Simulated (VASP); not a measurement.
A run of VASP 6.6.1:

File POSCAR:

```
Mg2TeS
1.0
    2.1410899876      1.2361588414      7.0280644168
   -2.1410899876      1.2361588414      7.0280644168
    0.0000000000     -2.4723176828      7.0280644168
Mg Te S
2 1 1
Direct
    0.9909179924      0.9909179924      0.9909179924
    0.5100696915      0.5100696915      0.5100696915
    0.1230412605      0.1230412605      0.1230412605
    0.6259682478      0.6259682478      0.6259682478
```

Contents of INCAR.step1:

```
  PREC = Accurate
  ENCUT = 660
  ISMEAR = -1
  SIGMA = 0.1
  LREAL = F
  LASPH = T
  NELM = 120
  NBANDS = 16
  GGA = PE
  ALGO = Normal
  EDIFF = 1E-5
  LWAVE = T
  LCHARG = F
  GGA_COMPAT = F
```

INCAR.step2

```
  PREC = Accurate
  ENCUT = 660
  EDIFF = 1E-6
  ISMEAR = -1
  SIGMA = 0.1
  LREAL = F
  LASPH = T
  NELM = 120
  ALGO = Normal
  ISIF = 2
  LWAVE = F
  LCHARG = T
  METAGGA = R2SCAN
  LMIXTAU = T
  LELF = T
  LVHAR = T
  NBANDS = 16
  ISTART = 1
  GGA_COMPAT = F
```

File KPOINTS:

```
Automatic mesh
0
Gamma
  4 4 4
```

Potentials or basis: VASP PAW PBE potentials, release 64 (Mg, Te, S).

The run is started by

```console
$ cat potpaw_PBE.64/Mg/POTCAR potpaw_PBE.64/Te/POTCAR potpaw_PBE.64/S/POTCAR > POTCAR
$ cp INCAR.step1 INCAR
$ mpirun -np 1 vasp_std > vasp.out
$ cp INCAR.step2 INCAR
$ mpirun -np 1 vasp_std > vasp.out
```

Hardware: 1 thread of Intel(R) Xeon(R) Processor (Emerald Rapids) (shared host).

Problem. Estimate the wall time of this run.

Solution. Wall time 5.5 min on 1 thread of Intel(R) Xeon(R) Processor (Emerald Rapids), with other jobs on the host, peak memory 0.65 GiB. Counts: k points 13.
